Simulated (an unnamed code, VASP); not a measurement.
## One calculation of CrGe6Mo2, two programs

INCAR

```
PREC = Accurate
ENCUT = 520
EDIFF = 1E-6
ISMEAR = 0
SIGMA = 0.2
LREAL = False
LASPH = True
NELM = 100
ALGO = Fast
ISIF = 2
LWAVE = False
LCHARG = True
GGA = PE
LELF = True
LVHAR = True
NBANDS = 72
```

KPOINTS

```
Automatic mesh
0
Gamma
  6 6 6
```

POSCAR

```
CrGe6Mo2
1.0
    0.0000000000     -3.3076196000      0.0000000000
    3.3076196000      0.0000000000      0.0000000000
   -1.6538098000      1.6538098000     12.3064795000
Cr Ge Mo
1 6 2
Direct
    0.0000000000      0.0000000000      0.0000000000
    0.2200420000      0.2200420000      0.4400840000
    0.8895980000      0.8895980000      0.7791960000
    0.5518370000      0.5518370000      0.1036740000
    0.1104020000      0.1104020000      0.2208040000
    0.7799580000      0.7799580000      0.5599160000
    0.4481630000      0.4481630000      0.8963260000
    0.6655740000      0.6655740000      0.3311480000
    0.3344260000      0.3344260000      0.6688520000
```

Input for the unnamed code:

```yaml
crystal:
  lattice:
    - [0.0, -3.3076196, 0.0]
    - [3.3076196, 0.0, 0.0]
    - [-1.6538098, 1.6538098, 12.3064795]
  atoms:
    - { symbol: Cr, position: [0.0, 0.0, 0.0] }
    - { symbol: Ge, position: [0.220042, 0.220042, 0.440084] }
    - { symbol: Ge, position: [0.889598, 0.889598, 0.779196] }
    - { symbol: Ge, position: [0.551837, 0.551837, 0.103674] }
    - { symbol: Ge, position: [0.110402, 0.110402, 0.220804] }
    - { symbol: Ge, position: [0.779958, 0.779958, 0.559916] }
    - { symbol: Ge, position: [0.448163, 0.448163, 0.896326] }
    - { symbol: Mo, position: [0.665574, 0.665574, 0.331148] }
    - { symbol: Mo, position: [0.334426, 0.334426, 0.668852] }
basis:
  ecutwfc: 420
kpoints:
  mp_grid: { grid: [6, 6, 6] }
hamiltonian:
  xc: pbe
scf:
  occupations: { method: gaussian, width: 0.2 }
  lower_state_search: "off"
output:
  forces: true
  stress: true
  eigenvalues: true
```

Alike in both runs: task single point; functional PBE; k mesh 6 × 6 × 6; occupations gaussian, width 0.2 eV; no spin polarisation.

|  | VASP | unnamed code |
| --- | --- | --- |
| version | VASP 6.6.1 | unnamed code |
| potentials or method | VASP PAW PBE potentials, release 64 (Cr_pv, Ge_d, Mo_sv) | scalar-relativistic, plane waves, PAW |
| plane-wave cutoff (eV) | 520 | 420 |
| valence electrons in the cell | 124 | 126 |

```csv
,VASP,unnamed code,unnamed code less VASP
gap on the k mesh at the Fermi level (eV),none,none,-
pressure (GPa),0.3,0.1,-0.23
"traceless stress, the component that is largest in VASP (GPa)",0.24,0.22,-0.019
rms of the force components (eV/Å),0.008,0.006,-0.0014
```

Atom by atom the forces differ by 0.004 eV/Å (rms over components). A gap of «none» marks a metal or a gap that the smearing closes. VASP's potentials hold 124 valence electrons a cell and the unnamed code's 126, so a difference there can come from the potentials and not from the codes.

Run times:

- unnamed code: 2.1 s of wall time on 4 threads of an Intel Xeon 6975P-C (Granite Rapids), started by `dft run input.yaml --threads 4 --pin off --max-ram 8192MiB --backend cpu --events-out ev --progress --plain --runs-dir out`.

Each time is that of a single run on a shared host, so it is rough. A time includes anything else that the run computed. The unnamed code was a development build.
